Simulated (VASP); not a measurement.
A run of VASP 6.6.1 is set up as follows.

Contents of POSCAR:

```
YHg
1.0
    3.6235006231      0.0154142237     -0.0155939232
    0.0154142237      3.6141262993     -0.0271046744
   -0.0155939232     -0.0271046744      3.7161756479
Y Hg
1 1
Direct
    0.5248700000      0.4935900000      0.5053000000
    0.9934500000      0.0153200000      0.0040200000
```

The input INCAR.step1:

```
  PREC = Accurate
  ENCUT = 520
  ISMEAR = -1
  SIGMA = 0.05
  LREAL = F
  LASPH = T
  NELM = 60
  NBANDS = 18
  GGA = PE
  ALGO = Normal
  EDIFF = 1E-4
  LWAVE = T
  LCHARG = F
```

The input INCAR.step2:

```
  PREC = Accurate
  ENCUT = 520
  EDIFF = 1E-6
  ISMEAR = -1
  SIGMA = 0.05
  LREAL = F
  LASPH = T
  NELM = 60
  ALGO = Normal
  ISIF = 2
  LWAVE = F
  LCHARG = T
  METAGGA = R2SCAN
  LMIXTAU = T
  LELF = T
  LVHAR = T
  NBANDS = 18
  ISTART = 1
```

Contents of KPOINTS:

```
regular mesh
0
Gamma
  6 6 5
```

Potentials or basis: VASP PAW PBE potentials, release 64 (Y_sv, Hg).

Command:

```console
$ cat potpaw_PBE.64/Y_sv/POTCAR potpaw_PBE.64/Hg/POTCAR > POTCAR
$ cp INCAR.step1 INCAR
$ mpirun -np 1 vasp_std > vasp.out
$ cp INCAR.step2 INCAR
$ mpirun -np 1 vasp_std > vasp.out
```

(1) Predict the largest force.

(2) Estimate the pressure.

Results:

(1) 0.408 eV/Å.

(2) 4.0 GPa.

Caveat: the PAW data sets were made with another functional, which shifts forces and pressure a little.

A run of the r2SCAN single point behind this (2 atoms in its input) took 1.9 min (wall time) on one MPI rank of Intel Xeon 6975P-C (Granite Rapids). The host was shared with other jobs.
